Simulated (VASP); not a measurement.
Ni2H:

```
Ni H
1.0
     2.51556    0.00000    0.00000
    -1.25778    2.17854    0.00000
     0.00000    0.00000    4.18371
Ni H
2 1
Direct
  0.66667 0.33333 0.28869
  0.00000 0.00000 0.77057
  0.33333 0.66667 0.02474
```

Base run:

| Quantity | Value |
| --- | --- |
| Program | VASP 6.6.1 |
| Functional | PBEsol |
| Potentials or basis | VASP PAW PBE potentials, release 64 (Ni, H) |
| Cutoff | 600 eV |
| k mesh | 10 × 10 × 6 |
| Occupations | gaussian, width 0.02 eV |
| Spin | collinear spin, ferromagnetic start |
| Starting moments | [0.5, 0.47, 0.0] μB |
| Fixed moment | 0.9 μB |

Its results: pressure -0.6 GPa; site moments Ni +0.47, +0.44; H -0.00 μB; largest force 0.073 eV/Å.

**Question.** After a change of settings the same cell gave: pressure 12.0 GPa; site moments Ni +1.29, +1.28; H +0.03 μB; largest force 0.517 eV/Å. Which change was it?
A. fixed moment from 0.9 μB to 2.7 μB; moments at the start from [0.5, 0.47, 0.0] to [1.28, 1.26, 0.06]
B. fixed moment from 0.9 μB to 1.8 μB; moments at the start from [0.5, 0.47, 0.0] to [0.92, 0.91, 0.02]
C. fixed moment from 0.9 μB to 3.6 μB; moments at the start from [0.5, 0.47, 0.0] to [1.59, 1.57, 0.13]

**Answer.** A.

Caveats: the PAW data sets were made with another functional, which shifts forces and pressure a little; the total moment is fixed, so each spin has its own Fermi level and the state may be an excited one; the cell stands under pressure (at least some runs).

Timing: 4 timed runs behind this (PBEsol single point; inputs of 3 atoms) took 2.4 to 2.5 min of wall time each, on one MPI rank of Intel Xeon 8259CL. Launch command: `mpirun -np 1 vasp_std > vasp.out`. The hosts were shared, so the times are rough.
